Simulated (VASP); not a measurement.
# C (I4_1/amd) in VASP: relaxation of cell and atoms with PBE

Aim: the relaxation of cell and atoms of C with PBE.

Everything below comes from runs of VASP 6.6.1. Logs are shortened: lines on timing, memory, paths and dates and some standing lists are left out, and cuts for length are marked.

## (1) The cell of the first run

The structure is tetragonal, space group I4_1/amd (No. 141). The conventional cell has a = 2.481 Å, b = 2.481 Å, c = 3.439 Å, α = 90.00°, β = 90.00°, γ = 90.00°. C (site symmetry -4m2) has 4 C at 1.51 Å within 2.0 Å.

## (2) Relaxation of cell and atoms, PBE

Input file INCAR:

```
SYSTEM = C
PREC = Accurate
ENCUT = 600
EDIFF = 1E-7
ISMEAR = 0
SIGMA = 0.01
LREAL = .FALSE.
LASPH = .TRUE.
NELM = 120
ALGO = Normal
ISIF = 3
LWAVE = .FALSE.
LCHARG = .FALSE.
GGA = PE
IBRION = 2
NSW = 80
EDIFFG = -0.01
GGA_COMPAT = .FALSE.
NELMIN = 4
```

Input file KPOINTS:

```
regular mesh
0
G
  6 6 6
  0 0 0
```

Input file POSCAR:

```
C
1.0
    0.0000000000      1.7540213379      1.7192893884
    1.7540213379      0.0000000000      1.7192893884
    1.7540213379      1.7540213379      0.0000000000
C
2
Direct
    0.0000000000      0.0000000000      0.0000000000
    0.2500000000      0.2500000000      0.2500000000
```

Potentials or basis: VASP PAW PBE potentials, release 64 (C).

Command:

```bash
$ cat potpaw_PBE.64/C/POTCAR > POTCAR
$ mpirun -np 1 vasp_std > vasp.out
```

OUTCAR:

```text
SYSTEM = C
   PREC = Accurate
   ENCUT = 600
   EDIFF = 1E-7
   ISMEAR = 0
   LREAL = .FALSE.
   LASPH = .TRUE.
   NELM = 120
   ISIF = 3
   GGA = PE
   IBRION = 2
   NSW = 80
   EDIFFG = -0.01
   NELMIN = 4

 ion  position               nearest neighbor table
   1  0.000  0.000  0.000-   2 1.51   2 1.51   2 1.51   2 1.51
   2  0.250  0.250  0.250-   1 1.51   1 1.51   1 1.51   1 1.51

  LATTYP: Found a body centered tetragonal cell.
 ALAT       =     2.4805607647
 C/A-ratio  =     1.3862102576

  Lattice vectors:

 A1 = (   0.0000000000,  -1.7540213379,  -1.7192893884)
 A2 = (   0.0000000000,   1.7540213379,  -1.7192893884)
 A3 = (   1.7540213379,   0.0000000000,   1.7192893884)

Analysis of symmetry for initial positions (statically):
=====================================================================
 Subroutine PRICEL returns:
 Original cell was already a primitive cell.

 Routine SETGRP: Setting up the symmetry group for a
 body centered tetragonal supercell.

 Subroutine GETGRP returns: Found 16 space group operations
 (whereof  8 operations were pure point group operations)
 out of a pool of 16 trial point group operations.

The static configuration has the point symmetry D_2d.
 The point group associated with its full space group is D_4h.

Analysis of symmetry for dynamics (positions and initial velocities):
=====================================================================
 Subroutine PRICEL returns:
 Original cell was already a primitive cell.

 Routine SETGRP: Setting up the symmetry group for a
 body centered tetragonal supercell.

 Subroutine GETGRP returns: Found 16 space group operations
 (whereof  8 operations were pure point group operations)
 out of a pool of 16 trial point group operations.

The dynamic configuration has the point symmetry D_2d.
 The point group associated with its full space group is D_4h.

 Subroutine INISYM returns: Found 16 space group operations
 (whereof  8 operations are pure point group operations),
 and found     1 'primitive' translations

----------------------------------------------------------------------------------------

                                     Primitive cell

  volume of cell :      10.5791

  direct lattice vectors                    reciprocal lattice vectors
     0.000000000  1.754021338  1.719289388    -0.285059246  0.285059246  0.290817825
     1.754021338  0.000000000  1.719289388     0.285059246 -0.285059246  0.290817825
     1.754021338  1.754021338  0.000000000     0.285059246  0.285059246 -0.290817825

  length of vectors
     2.456124357  2.456124357  2.480560765     0.497084052  0.497084052  0.497084052

  position of ions in fractional coordinates (direct lattice)
     0.000000000  0.000000000  0.000000000
     0.250000000  0.250000000  0.250000000

  ion indices of the primitive-cell ions
   primitive index   ion index
                 1           1
                 2           2

----------------------------------------------------------------------------------------

 KPOINTS: regular mesh

Automatic generation of k-mesh.
 Grid dimensions read from file:
 generate k-points for:    6    6    6

 Generating k-lattice:

  Cartesian coordinates                     Fractional coordinates (reciprocal lattice)
    -0.047509874  0.047509874  0.048469637     0.166666667  0.000000000  0.000000000
     0.047509874 -0.047509874  0.048469637     0.000000000  0.166666667  0.000000000
     0.047509874  0.047509874 -0.048469637     0.000000000  0.000000000  0.166666667

  Length of vectors
     0.082847342  0.082847342  0.082847342

  Shift w.r.t. Gamma in fractional coordinates (k-lattice)
     0.000000000  0.000000000  0.000000000

 Subroutine IBZKPT returns following result:
 ===========================================

 Found     30 irreducible k-points:

 Following reciprocal coordinates:
            Coordinates               Weight
  0.000000  0.000000  0.000000      1.000000
  0.166667  0.000000  0.000000      8.000000
  0.333333  0.000000  0.000000      8.000000
  0.500000  0.000000  0.000000      4.000000
  0.166667  0.166667  0.000000      2.000000
  0.333333  0.166667  0.000000      8.000000
[... 16 lines left out ...]
  0.333333  0.000000  0.333333      4.000000
  0.500000  0.000000  0.333333     16.000000
 [... further k-points ...]
   k-points           NKPTS =     30   k-points in BZ     NKDIM =     30   number of bands    NBANDS=      8
   number of dos      NEDOS =    301   number of ions     NIONS =      2
   total plane-waves  NPLWV =   8000
   dimension x,y,z NGX =    20 NGY =   20 NGZ =   20
   dimension x,y,z NGXF=    40 NGYF=   40 NGZF=   40
   ions per type =               2
   NGX,Y,Z   is equivalent  to a cutoff of  13.54, 13.54, 13.40 a.u.
   NGXF,Y,Z  is equivalent  to a cutoff of  27.07, 27.07, 26.81 a.u.
 SYSTEM =  C
   PREC   = accura    normal or accurate (medium, high low for compatibility)
   ISTART =      0    job   : 0-new  1-cont  2-samecut
   ICHARG =      2    charge: 1-file 2-atom 10-const
   ISPIN  =      1    spin polarized calculation?
   LNONCOLLINEAR =      F non collinear calculations
   LSORBIT =      F    spin-orbit coupling
   LASPH  =      T    aspherical Exc in radial PAW
   ENCUT  =  600.0 eV  44.10 Ry    6.64 a.u.   4.91  4.91  4.95*2*pi/ulx,y,z
   NELM   =    120;   NELMIN=  4; NELMDL= -5     # of ELM steps
   EDIFF  = 0.1E-06   stopping-criterion for ELM
   LREAL  =      F    real-space projection
   EDIFFG = -.1E-01   stopping-criterion for IOM
   NSW    =     80    number of steps for IOM
   IBRION =      2    ionic relax: 0-MD 1-quasi-New 2-CG
   NFREE  =      1    steps in history (QN), initial steepest desc. (CG)
   ISIF   =      3    stress and relaxation
   ISYM   =      2    0-nonsym 1-usesym 2-fastsym
   POTIM  = 0.5000    time-step for ionic-motion
   TEBEG  =    0.0;   TEEND  =   0.0 temperature during run
   PSTRESS=    0.0 pullay stress
   NELECT =       8.0000    total number of electrons
   NUPDOWN=      -1.0000    fix difference up-down
   EMIN   =  10.00;   EMAX   =-10.00  energy-range for DOS
   EFERMI =   0.00;   METHOD = LEGACY
   ISMEAR =     0;   SIGMA  =   0.01  broadening in eV -4-tet -1-fermi 0-gaus
   EFERMI_NEDOS =   21; number of points for ismear=-14 and -15
   IALGO  =     38    algorithm
   IMIX   =      4    mixing-type and parameters
     AMIX     =   0.40;   BMIX     =  1.00
     AMIX_MAG =   1.60;   BMIX_MAG =  1.00
  volume/ion in A,a.u.               =       5.29        35.70
  Fermi-wavevector in a.u.,A,eV,Ry     =   1.491495  2.818518 30.266956  2.224559
  Thomas-Fermi vector in A             =   2.604143
   LORBIT       =      0    0 simple, 1 ext, 2 COOP (PROOUT), +10 PAW based schemes
   GGA     = PE    functional components
   LHFCALC =     F    Hartree Fock is set to
   AEXX    =    0.0000 exact exchange contribution
   IVDW    =     0    specifies the selected vdW correction
   LEPSILON=     F    determine dielectric tensor
   LRPA    =     F    only Hartree local field effects (RPA)
 conjugate gradient relaxation of ions
 non-spin polarized calculation
 Gauss-broadening in eV      SIGMA  =   0.01
  energy-cutoff  :      600.00
  volume of cell :       10.58
 maximum number of plane-waves:       364
   NGX =  9   NGY =  9   NGZ =  9

--------------------------------------- Ionic step        1  -------------------------------------------

 number of electron       7.9999999 magnetization

 Free energy of the ion-electron system (eV)
  ---------------------------------------------------
  ext. energy  EPLUGINS =         0.00000000
  ---------------------------------------------------
  free energy    TOTEN  =       -18.08022979 eV

  energy without entropy =      -18.08022979  energy(sigma->0) =      -18.08022979

 E-fermi :  11.0573     XC(G=0): -13.6030

 val. band max:       10.9751672810   @ k =   0.0000   0.0000   0.0000
 cond. band min:      14.7617837076   @ k =   0.3333   0.3333   0.0000
 fundamental gap:      3.7866164265
 Fermi energy:        11.0573088293

 k-point     1 :       0.0000    0.0000    0.0000
  band No.  band energies     occupation
      1     -11.6706      2.00000
      2      10.6655      2.00000
      3      10.6655      2.00000
      4      10.9752      2.00000
      5      16.3840      0.00000
      6      16.6402      0.00000
      7      16.6402      0.00000
      8      25.7296      0.00000
[... 243 lines left out ...]
 k-point    24 :       0.5000    0.0000    0.3333
  band No.  band energies     occupation
      1      -4.7939      2.00000
      2       0.1282      2.00000
      3       2.5933      2.00000
      4       4.8445      2.00000
      5      16.3755      0.00000
      6      19.6298      0.00000
      7      26.3316      0.00000
      8      27.0702      0.00000

 [... further k-points ...]

------------------------ aborting loop because EDIFF is reached ----------------------------------------

  FORCE on cell =-STRESS in cart. coord.  units (eV):
  Direction    XX          YY          ZZ          XY          YZ          ZX
  --------------------------------------------------------------------------------------
  -------------------------------------------------------------------------------------
  Total        2.0070123      2.0070123      3.2959139      0.0000000     -0.0000000      0.0000000
  in kB      303.9568179    303.9568179    499.1576279      0.0000000     -0.0000000      0.0000000
  external PRESSURE =     369.0237546 kB  Pullay stress =       0.0000000 kB
[... 165 lines left out ...]
  energy  without entropy=      -18.1776122047  energy(sigma->0) =      -18.17761220

--------------------------------------- Ionic step        6  -------------------------------------------

 number of electron       7.9999999 magnetization

 Free energy of the ion-electron system (eV)
  ---------------------------------------------------
  ext. energy  EPLUGINS =         0.00000000
  ---------------------------------------------------
  free energy    TOTEN  =       -18.17779512 eV

  energy without entropy =      -18.17779512  energy(sigma->0) =      -18.17779512

 E-fermi :   9.7336     XC(G=0): -13.2245

 val. band max:        9.6619193522   @ k =   0.0000   0.0000   0.0000
 cond. band min:      13.8016985206   @ k =   0.3333   0.0000   0.3333
 fundamental gap:      4.1397791685
 Fermi energy:         9.7336106385

 k-point     1 :       0.0000    0.0000    0.0000
  band No.  band energies     occupation
      1     -11.7506      2.00000
      2       9.6608      2.00000
      3       9.6619      2.00000
      4       9.6619      2.00000
      5      15.2369      0.00000
      6      15.2369      0.00000
      7      15.2378      0.00000
      8      22.8804      0.00000
[... 243 lines left out ...]
 k-point    24 :       0.5000    0.0000    0.3333
  band No.  band energies     occupation
      1      -5.1710      2.00000
      2      -0.5335      2.00000
      3       2.0454      2.00000
      4       4.0500      2.00000
      5      14.9130      0.00000
      6      17.9921      0.00000
      7      24.4264      0.00000
      8      24.7980      0.00000

 [... further k-points ...]

------------------------ aborting loop because EDIFF is reached ----------------------------------------

  FORCE on cell =-STRESS in cart. coord.  units (eV):
  Direction    XX          YY          ZZ          XY          YZ          ZX
  --------------------------------------------------------------------------------------
  -------------------------------------------------------------------------------------
  Total       -0.0055796     -0.0055796     -0.0076720      0.0000000      0.0000000     -0.0000000
  in kB       -0.7841864     -0.7841864     -1.0782697      0.0000000      0.0000000     -0.0000000
  external PRESSURE =      -0.8822141 kB  Pullay stress =       0.0000000 kB
[... 17 lines left out ...]
  FREE ENERGIE OF THE ION-ELECTRON SYSTEM (eV)
  ---------------------------------------------------
  free  energy   TOTEN  =       -18.1777951173 eV

  energy  without entropy=      -18.1777951173  energy(sigma->0) =      -18.17779512

 reached required accuracy - stopping structural energy minimisation
```

Wall time 12 s (1 thread of Intel Xeon 8481C, shared host); peak memory 0.11 GiB.

Results:

```
Free energy                           : -18.1778 eV
Relaxed volume                        : 5.70 Å³/atom
Relaxed cell                          : a = 2.526 Å, b = 2.526 Å, c = 2.526 Å, α = 60.00°, β = 60.00°, γ = 60.00°
Space group after relaxing (to 0.1 Å) : Fd-3m (No. 227)
Energy gained by relaxing             : 48.8 meV/atom
Ionic steps                           : 6
Pressure after relaxing               : -0.1 GPa
Band gap on the k mesh                : 4.14 eV (least direct gap 5.58 eV)
```

Step by step:
```
step  energy change (eV)  largest force (eV/Å)  pressure (GPa)  volume (Å³)
   1              0.0000                0.0000           36.90        10.58
   2              0.0397                0.0000          -34.79        12.55
   3             -0.0965                0.0000           -1.41        11.44
   4             -0.0965                0.0000           -0.75        11.42
   5             -0.0974                0.0000            0.20        11.39
   6             -0.0976                0.0000           -0.09        11.40
```

Final structure:
```yaml
crystal:
  lattice:
    - [0.00000, 1.78625, 1.78639]
    - [1.78625, 0.00000, 1.78639]
    - [1.78625, 1.78625, 0.00000]
  atoms:
    - { symbol: C, position: [0.00000, 0.00000, 0.00000] }
    - { symbol: C, position: [0.25000, 0.25000, 0.25000] }
```

Caveat: the k points lie up to 0.51 Å⁻¹ apart in the final cell.
